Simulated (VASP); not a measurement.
A run of VASP 6.6.1 is set up as follows.

INCAR

```
PREC     = Accurate       # precision mode
ENCUT    = 520            # plane-wave cutoff, eV
EDIFF    = 1E-6           # SCF threshold, eV
ISMEAR   = -1             # smearing method
SIGMA    = 0.01           # smearing width, eV
LREAL    = False          # projectors in reciprocal space
LASPH    = True           # aspherical terms in the spheres
NELM     = 120            # most SCF steps
ALGO     = Normal         # electronic algorithm
ISIF     = 2              # what is computed and relaxed
LWAVE    = False          # write WAVECAR
LCHARG   = False          # write CHGCAR
GGA      = PE             # functional
NBANDS   = 104            # bands
GGA_COMPAT= False
```

File KPOINTS:

```
Automatic mesh
0
Gamma
  1 1 1
```

The input POSCAR:

```
Hf7GeO15
1.0
    0.0000000000      5.0697034800      5.1017273300
    5.2943205200      0.0000000000      5.1017273300
    5.2943205200      5.0697034800      0.0000000000
Hf Ge O
7 1 15
Direct
    0.2412920464      0.0155770325      0.0217495704
    0.2628105171      0.4783198404      0.9959522537
    0.7825722921      0.9611998510      0.4974394533
    0.2383288394      0.0240740515      0.4933543871
    0.7217313056      0.5178831605     -0.0087069612
    0.2400830910      0.4978220843      0.4672726773
    0.7530336873      1.0188085566      0.9738061633
    0.6937475414      0.4695112170      0.4968654843
    0.0193316552      0.3429481925      0.0645280817
    0.5664745889      0.8550325853      0.4613480482
    0.3840010594      0.4418033648      0.6873249110
    0.9143620343      0.9841582851      0.1588480699
    0.1521066347      0.3633836747      0.3439894407
    0.6215097860      0.8680359126      0.8751605873
    0.3468045076      0.6560917017      0.1079092659
    0.8498698313      0.1429866411      0.6178513144
    0.1427524542      0.8528031041      0.4059070505
    0.6282372890      0.3647830494      0.9021149358
    0.4030689652      0.0946783341      0.1260976835
    0.9088377791      0.5905034254      0.6556121007
    0.2263263489      0.1304812345      0.7152930217
    0.0513893874      0.7791765613      0.8760265884
    0.5931483649      0.2999756116      0.3492757865
```

Potentials or basis: VASP PAW PBE potentials, release 64 (Hf_pv, Ge_d, O).

The run is started by

```sh
$ cat potpaw_PBE.64/Hf_pv/POTCAR potpaw_PBE.64/Ge_d/POTCAR potpaw_PBE.64/O/POTCAR > POTCAR
$ mpirun -np 1 vasp_gam > vasp.out
```

(1) Predict the pressure.

(2) What does it give for the largest force?

Answers

(1) -0.8 GPa.

(2) 1.228 eV/Å.

Caveat: the k points lie up to 1.06 Å⁻¹ apart.

The PBE single point behind this (23 atoms in its input) needed 53 s (wall time) on one MPI rank of Intel Xeon 6975P-C (Granite Rapids). The host was shared with other jobs.
